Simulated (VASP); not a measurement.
# BP (m.bhse) in VASP: single point with HSE06

Aim: the single point of BP (m.bhse) with HSE06.

All numbers are computed with VASP 6.6.1; they aren't measurements. Logs are shortened: lines on timing, memory, paths and dates and some standing lists are left out, and cuts for length are marked.

## Step 1: The cell of the first run

The cell holds a slab with vacuum, 2 atoms: a = 3.163 Å, b = 3.163 Å, c = 21.340 Å, α = 90.00°, β = 90.00°, γ = 120.00°.

## Step 2: Single point, HSE06

POSCAR reads:

```
BP
1.0
    3.1631428092      0.0000000000      0.0000000000
   -1.5815714046      2.7393620286      0.0000000000
    0.0000000000      0.0000000000     21.3400000000
B P
1 1
Direct
    0.3333333333      0.6666666667      0.6466843024
    0.0000000000      0.0000000000      0.6455132354
```

INCAR.step1 reads:

```
PREC     = Accurate       # precision mode
ENCUT    = 420            # plane-wave cutoff, eV
EDIFF    = 1E-5           # SCF threshold, eV
ISMEAR   = 0              # smearing method
SIGMA    = 0.04           # smearing width, eV
LREAL    = F              # projectors in reciprocal space
LASPH    = T              # aspherical terms in the spheres
NELM     = 120            # most SCF steps
ALGO     = Normal         # electronic algorithm
ISIF     = 2              # what is computed and relaxed
LWAVE    = T              # write WAVECAR
LCHARG   = F              # write CHGCAR
LDIPOL   = T            
IDIPOL   = 3            
DIPOL    = 0.5 0.5 0.646
GGA      = PE             # functional
NBANDS   = 11             # bands
GGA_COMPAT= F            
NELMDL   = -8
```

INCAR.step2 reads:

```
PREC     = Accurate       # precision mode
ENCUT    = 420            # plane-wave cutoff, eV
EDIFF    = 1E-6           # SCF threshold, eV
ISMEAR   = 0              # smearing method
SIGMA    = 0.04           # smearing width, eV
LREAL    = F              # projectors in reciprocal space
LASPH    = T              # aspherical terms in the spheres
NELM     = 120            # most SCF steps
ALGO     = Normal         # electronic algorithm
ISIF     = 2              # what is computed and relaxed
LWAVE    = F              # write WAVECAR
LCHARG   = F              # write CHGCAR
LDIPOL   = T            
IDIPOL   = 3            
DIPOL    = 0.5 0.5 0.646
GGA      = PE             # functional
LHFCALC  = T              # exact exchange
HFSCREEN = 0.2079         # screening, 1/A
PRECFOCK = Normal       
ISTART   = 1            
NBANDS   = 11             # bands
GGA_COMPAT= F
```

KPOINTS reads:

```
Automatic mesh
0
Gamma
  6 6 1
```

Potentials or basis: VASP PAW PBE potentials, release 64 (B, P).

On the command line:

```bash
$ cat potpaw_PBE.64/B/POTCAR potpaw_PBE.64/P/POTCAR > POTCAR
$ cp INCAR.step1 INCAR
$ mpirun -np 1 vasp_std > vasp.out
$ cp INCAR.step2 INCAR
$ mpirun -np 1 vasp_std > vasp.out
```

OUTCAR:

```text
PREC = Accurate
   ENCUT = 420
   EDIFF = 1E-6
   ISMEAR = 0
   LREAL = F
   LASPH = T
   NELM = 120
   ISIF = 2
   GGA = PE
   LHFCALC = T
   HFSCREEN = 0.2079
   PRECFOCK = Normal
   ISTART = 1

 ion  position               nearest neighbor table
   1  0.333  0.667  0.647-   2 1.83   2 1.83   2 1.83
   2  0.000  0.000  0.646-   1 1.83   1 1.83   1 1.83

  LATTYP: Found a hexagonal cell.
 ALAT       =     3.1631428092
 C/A-ratio  =     6.7464548037

  Lattice vectors:

 A1 = (   3.1631428092,   0.0000000000,   0.0000000000)
 A2 = (  -1.5815714046,   2.7393620286,   0.0000000000)
 A3 = (   0.0000000000,   0.0000000000,  21.3400000000)

Analysis of symmetry for initial positions (statically):
=====================================================================
 Subroutine PRICEL returns:
 Original cell was already a primitive cell.

 Routine SETGRP: Setting up the symmetry group for a
 hexagonal supercell.

 Subroutine GETGRP returns: Found  6 space group operations
 (whereof  6 operations were pure point group operations)
 out of a pool of 24 trial point group operations.

The static configuration has the point symmetry C_3v.

Analysis of symmetry for dynamics (positions and initial velocities):
=====================================================================
 Subroutine PRICEL returns:
 Original cell was already a primitive cell.

 Routine SETGRP: Setting up the symmetry group for a
 hexagonal supercell.

 Subroutine GETGRP returns: Found  6 space group operations
 (whereof  6 operations were pure point group operations)
 out of a pool of 24 trial point group operations.

The dynamic configuration has the point symmetry C_3v.

 Subroutine INISYM returns: Found  6 space group operations
 (whereof  6 operations are pure point group operations),
 and found     1 'primitive' translations

----------------------------------------------------------------------------------------

                                     Primitive cell

  volume of cell :     184.9110

  direct lattice vectors                    reciprocal lattice vectors
     3.163142809  0.000000000  0.000000000     0.316141275  0.182524250  0.000000000
    -1.581571405  2.739362029  0.000000000     0.000000000  0.365048500  0.000000000
     0.000000000  0.000000000 21.340000000     0.000000000  0.000000000  0.046860356

  length of vectors
     3.163142809  3.163142809 21.340000000     0.365048500  0.365048500  0.046860356

  position of ions in fractional coordinates (direct lattice)
     0.333333333  0.666666667  0.646684302
     0.000000000  0.000000000  0.645513235

  ion indices of the primitive-cell ions
   primitive index   ion index
                 1           1
                 2           2

----------------------------------------------------------------------------------------

 KPOINTS: Automatic mesh

Automatic generation of k-mesh.
 Grid dimensions read from file:
 generate k-points for:    6    6    1

 Generating k-lattice:

  Cartesian coordinates                     Fractional coordinates (reciprocal lattice)
     0.052690212  0.030420708  0.000000000     0.166666667 -0.000000000  0.000000000
     0.000000000  0.060841417  0.000000000     0.000000000  0.166666667  0.000000000
     0.000000000  0.000000000  0.046860356     0.000000000  0.000000000  1.000000000

  Length of vectors
     0.060841417  0.060841417  0.046860356

  Shift w.r.t. Gamma in fractional coordinates (k-lattice)
     0.000000000  0.000000000  0.000000000

 Subroutine IBZKPT returns following result:
 ===========================================

 Found      7 irreducible k-points:

 Following reciprocal coordinates:
            Coordinates               Weight
  0.000000  0.000000  0.000000      1.000000
  0.166667  0.000000  0.000000      6.000000
  0.333333 -0.000000  0.000000      6.000000
  0.500000  0.000000  0.000000      3.000000
  0.166667  0.166667  0.000000      6.000000
  0.333333  0.166667  0.000000     12.000000
  0.333333  0.333333  0.000000      2.000000
   k-points           NKPTS =      7   k-points in BZ     NKDIM =     36   number of bands    NBANDS=     11
   number of dos      NEDOS =    301   number of ions     NIONS =      2
   total plane-waves  NPLWV =  82944
   dimension x,y,z NGX =    24 NGY =   24 NGZ =  144
   dimension x,y,z NGXF=    48 NGYF=   48 NGZF=  288
   ions per type =               1   1
   NGX,Y,Z   is equivalent  to a cutoff of  12.61, 12.61, 11.22 a.u.
   NGXF,Y,Z  is equivalent  to a cutoff of  25.23, 25.23, 22.44 a.u.
 SYSTEM =  unknown system
   PREC   = accura    normal or accurate (medium, high low for compatibility)
   ISTART =      1    job   : 0-new  1-cont  2-samecut
   ICHARG =      0    charge: 1-file 2-atom 10-const
   ISPIN  =      1    spin polarized calculation?
   LNONCOLLINEAR =      F non collinear calculations
   LSORBIT =      F    spin-orbit coupling
   LASPH  =      T    aspherical Exc in radial PAW
   ENCUT  =  420.0 eV  30.87 Ry    5.56 a.u.   5.29  5.29 35.66*2*pi/ulx,y,z
   NELM   =    120;   NELMIN=  2; NELMDL=  0     # of ELM steps
   EDIFF  = 0.1E-05   stopping-criterion for ELM
   LREAL  =      F    real-space projection
   EDIFFG = 0.1E-04   stopping-criterion for IOM
   NSW    =      0    number of steps for IOM
   IBRION =     -1    ionic relax: 0-MD 1-quasi-New 2-CG
   NFREE  =      0    steps in history (QN), initial steepest desc. (CG)
   ISIF   =      2    stress and relaxation
   ISYM   =      3    0-nonsym 1-usesym 2-fastsym
   POTIM  = 0.5000    time-step for ionic-motion
   TEBEG  =    0.0;   TEEND  =   0.0 temperature during run
   PSTRESS=    0.0 pullay stress
   NELECT =       8.0000    total number of electrons
   NUPDOWN=      -1.0000    fix difference up-down
   EMIN   =  10.00;   EMAX   =-10.00  energy-range for DOS
   EFERMI =   0.00;   METHOD = LEGACY
   ISMEAR =     0;   SIGMA  =   0.04  broadening in eV -4-tet -1-fermi 0-gaus
   EFERMI_NEDOS =   21; number of points for ismear=-14 and -15
   IALGO  =     38    algorithm
   IMIX   =      1    mixing-type and parameters
     AMIX     =   0.40;   BMIX     =  1.00
     AMIX_MAG =   1.60;   BMIX_MAG =  1.00
  volume/ion in A,a.u.               =      92.46       623.92
  Fermi-wavevector in a.u.,A,eV,Ry     =   0.574712  1.086049  4.493928  0.330294
  Thomas-Fermi vector in A             =   1.616513
   LORBIT       =      0    0 simple, 1 ext, 2 COOP (PROOUT), +10 PAW based schemes
   GGA     = PE    functional components
   LHFCALC =     T    Hartree Fock is set to
   PRECFOCK=normal    Normal, Fast or Accurate (Low or Medium for compatibility)
   ENCUT4O =  -1.0   cutoff for four orbital integrals eV
   NKREDX  =     1    reduce k-point grid by
   NKREDY  =     1    reduce k-point grid by
   NKREDZ  =     1    reduce k-point grid by
   AEXX    =    0.2500 exact exchange contribution
   HFSCREEN=    0.2079 screening length (either q_TF or 0.3 A-1)
   HFSCREENC=   0.2079 screening length for correlation (either q_TF or 0.3 A-1)
   ENCUTFOCK=  -1.0 apply spherical cutoff to Coloumb kernel
   IVDW    =     0    specifies the selected vdW correction
   LEPSILON=     F    determine dielectric tensor
   LRPA    =     F    only Hartree local field effects (RPA)
 non-spin polarized calculation
 Gauss-broadening in eV      SIGMA  =   0.04
  energy-cutoff  :      420.00
  volume of cell :      184.91
 maximum number of plane-waves:      3637
 NGX is ok and might be reduce to    24
  NGX = 16; NGY = 16; NGZ =108

 number of electron       8.0000001 magnetization

 dipolmoment           0.000000      0.000000      0.000528 electrons x Angstroem

 Free energy of the ion-electron system (eV)
  ---------------------------------------------------
  ext. energy  EPLUGINS =         0.00000000
  ---------------------------------------------------
  free energy    TOTEN  =       -13.92846280 eV

  energy without entropy =      -13.92846280  energy(sigma->0) =      -13.92846280

 E-fermi :  -3.5427     XC(G=0):  -1.6579

 val. band max:       -3.7953260823   @ k =   0.3333   0.3333   0.0000
 cond. band min:      -2.4956614269   @ k =   0.3333   0.3333   0.0000
 fundamental gap:      1.2996646554
 Fermi energy:        -3.5426819597

 k-point     1 :       0.0000    0.0000    0.0000
  band No.  band energies     occupation
      1     -19.4309      2.00000
      2      -8.7752      2.00000
      3      -5.8557      2.00000
      4      -5.8557      2.00000
      5       0.3795      0.00000
      6       1.5077      0.00000
      7       1.7092      0.00000
      8       1.8606      0.00000
      9       1.8606      0.00000
     10       2.5944      0.00000
     11       2.8232      0.00000

 k-point     2 :       0.1667    0.0000    0.0000
  band No.  band energies     occupation
      1     -18.9491      2.00000
      2      -8.2302      2.00000
      3      -7.8292      2.00000
      4      -6.6132      2.00000
      5       0.8585      0.00000
      6       1.2676      0.00000
      7       2.0547      0.00000
      8       2.2688      0.00000
      9       3.1412      0.00000
     10       3.4288      0.00000
     11       3.6104      0.00000

 k-point     3 :       0.3333   -0.0000    0.0000
  band No.  band energies     occupation
      1     -17.5708      2.00000
      2     -11.2440      2.00000
      3      -7.6874      2.00000
      4      -6.6587      2.00000
      5       0.2629      0.00000
      6       0.5504      0.00000
      7       2.5679      0.00000
      8       3.7063      0.00000
      9       3.9341      0.00000
     10       4.7907      0.00000
     11       5.0731      0.00000

 k-point     4 :       0.5000    0.0000    0.0000
  band No.  band energies     occupation
      1     -16.1632      2.00000
      2     -13.4414      2.00000
      3      -8.1077      2.00000
      4      -5.0587      2.00000
      5      -1.8714      0.00000
      6      -0.0815      0.00000
      7       4.7742      0.00000
      8       5.6063      0.00000
      9       6.2773      0.00000
     10       6.4417      0.00000
     11       6.6869      0.00000

 k-point     5 :       0.1667    0.1667    0.0000
  band No.  band energies     occupation
      1     -18.0122      2.00000
      2      -9.8955      2.00000
      3      -8.2530      2.00000
      4      -7.1612      2.00000
      5       1.7189      0.00000
      6       1.9130      0.00000
      7       2.2751      0.00000
      8       3.1336      0.00000
      9       3.3773      0.00000
     10       3.9894      0.00000
     11       4.2204      0.00000

 k-point     6 :       0.3333    0.1667    0.0000
  band No.  band energies     occupation
      1     -16.3739      2.00000
      2     -12.5411      2.00000
      3      -9.4851      2.00000
      4      -5.2527      2.00000
      5      -1.1864      0.00000
      6       2.1351      0.00000
      7       4.1126      0.00000
      8       4.5932      0.00000
      9       5.5853      0.00000
     10       5.6402      0.00000
     11       6.2712      0.00000

 k-point     7 :       0.3333    0.3333    0.0000
  band No.  band energies     occupation
      1     -15.3858      2.00000
      2     -12.9644      2.00000
      3     -11.0981      2.00000
      4      -3.7953      2.00000
      5      -2.4957      0.00000
      6       3.2217      0.00000
      7       4.6757      0.00000
      8       5.6701      0.00000
      9       6.9320      0.00000
     10       7.8888      0.00000
     11       8.0941      0.00000

------------------------ aborting loop because EDIFF is reached ----------------------------------------

 vacuum level on the upper side and lower side of the slab       (xc-potential included)         0.005        -0.005

  FORCE on cell =-STRESS in cart. coord.  units (eV):
  Direction    XX          YY          ZZ          XY          YZ          ZX
  --------------------------------------------------------------------------------------
  -------------------------------------------------------------------------------------
  Total        1.2050656      1.2050656     -0.0312241      0.0000000      0.0000000      0.0000000
  in kB       10.4413973     10.4413973     -0.2705439      0.0000000      0.0000000      0.0000000
  external PRESSURE =       6.8707502 kB  Pullay stress =       0.0000000 kB

 VOLUME and BASIS-vectors are now :
 -----------------------------------------------------------------------------
  energy-cutoff  :      420.00
  volume of cell :      184.91
      direct lattice vectors                 reciprocal lattice vectors
     3.163142809  0.000000000  0.000000000     0.316141275  0.182524250  0.000000000
    -1.581571405  2.739362029  0.000000000     0.000000000  0.365048500  0.000000000
     0.000000000  0.000000000 21.340000000     0.000000000  0.000000000  0.046860356

 POSITION                                       TOTAL-FORCE (eV/Angst)
 -----------------------------------------------------------------------------------
     -0.00000      1.82624     13.80024        -0.000000     -0.000000     -0.063948
      0.00000      0.00000     13.77525         0.000000      0.000000      0.063948
 -----------------------------------------------------------------------------------
    total drift:                               -0.000001      0.000001      0.000050

  FREE ENERGIE OF THE ION-ELECTRON SYSTEM (eV)
  ---------------------------------------------------
  free  energy   TOTEN  =       -13.9284627971 eV

  energy  without entropy=      -13.9284627971  energy(sigma->0) =      -13.92846280

 vacuum level on the upper side and lower side of the slab         1.542         1.531
```

Run time: 3.2 min. Hardware: 1 thread of Intel Xeon 8259CL, shared host; peak memory 0.37 GiB.

Results:

* Free energy: -13.9285 eV
* Largest force: 0.064 eV/Å
* Band gap on the k mesh: 1.30 eV, direct

Forces in eV/Å, atoms in the order of the input:
```
B    0.000  0.000 -0.064
P    0.000  0.000  0.064
```

Levels at points of the mesh, in eV from the valence-band top:
```
           k point  band 1  band 2  band 3  band 4  band 5  band 6  band 7  band 8  band 9
(0.00, 0.00, 0.00)  -15.64   -4.98   -2.06   -2.06    4.17    5.30    5.50    5.66    5.66
(0.50, 0.00, 0.00)  -12.37   -9.65   -4.31   -1.26    1.92    3.71    8.57    9.40   10.07
```

Caveat: the PAW data sets were made with another functional, which shifts forces and pressure a little.
